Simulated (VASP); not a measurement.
Here is a VASP 6.6.1 calculation.

File INCAR:

```
  PREC = Accurate
  ENCUT = 400
  EDIFF = 1E-6
  ISMEAR = 0
  SIGMA = 0.04
  LREAL = False
  LASPH = True
  NELM = 120
  ALGO = Normal
  ISIF = 2
  LWAVE = False
  LCHARG = False
  LDIPOL = True
  IDIPOL = 3
  DIPOL = 0.5 0.5 0.424
  GGA = PS
  IVDW = 13
  NBANDS = 20
  GGA_COMPAT = False
  NELMDL = -8
```

Contents of KPOINTS:

```
Automatic mesh
0
Gamma
  12 12 1
```

The input POSCAR:

```
Te2Mo
1.0
    3.4092511634      0.0000000000      0.0000000000
   -1.7046255817      2.9524981153      0.0000000000
    0.0000000000      0.0000000000     21.8200000000
Te Mo
2 1
Direct
    0.6666666667      0.3333333333      0.3403601249
    0.6666666667      0.3333333333      0.5083784468
    0.3333333333      0.6666666667      0.4241940269
```

Potentials or basis: VASP PAW PBE potentials, release 64 (Te, Mo_sv).

The run is started by

```console
$ cat potpaw_PBE.64/Te/POTCAR potpaw_PBE.64/Mo_sv/POTCAR > POTCAR
$ mpirun -np 1 vasp_std > vasp.out
```

Question: Estimate the dispersion energy per atom.

Answer: -0.236 eV.

Question: Predict the band gap on the k mesh.

Answer: 1.20 eV (least direct gap 1.42 eV).

Question: Estimate the largest force.

Answer: 0.088 eV/Å.

Forces on the atoms (eV/Å):
```
Te   0.000  0.000 -0.052
Te   0.000  0.000 -0.036
Mo   0.000  0.000  0.088
```

Caveat: the PAW data sets were made with another functional, which shifts forces and pressure a little; spin-orbit coupling is left out, which moves the levels of the heavy elements.

Time and hardware: the PBEsol+D4 single point behind this (3 atoms in its input) took 69 s of wall time on one MPI rank of AMD EPYC 9R45 (Zen 5). The host was shared with other jobs.
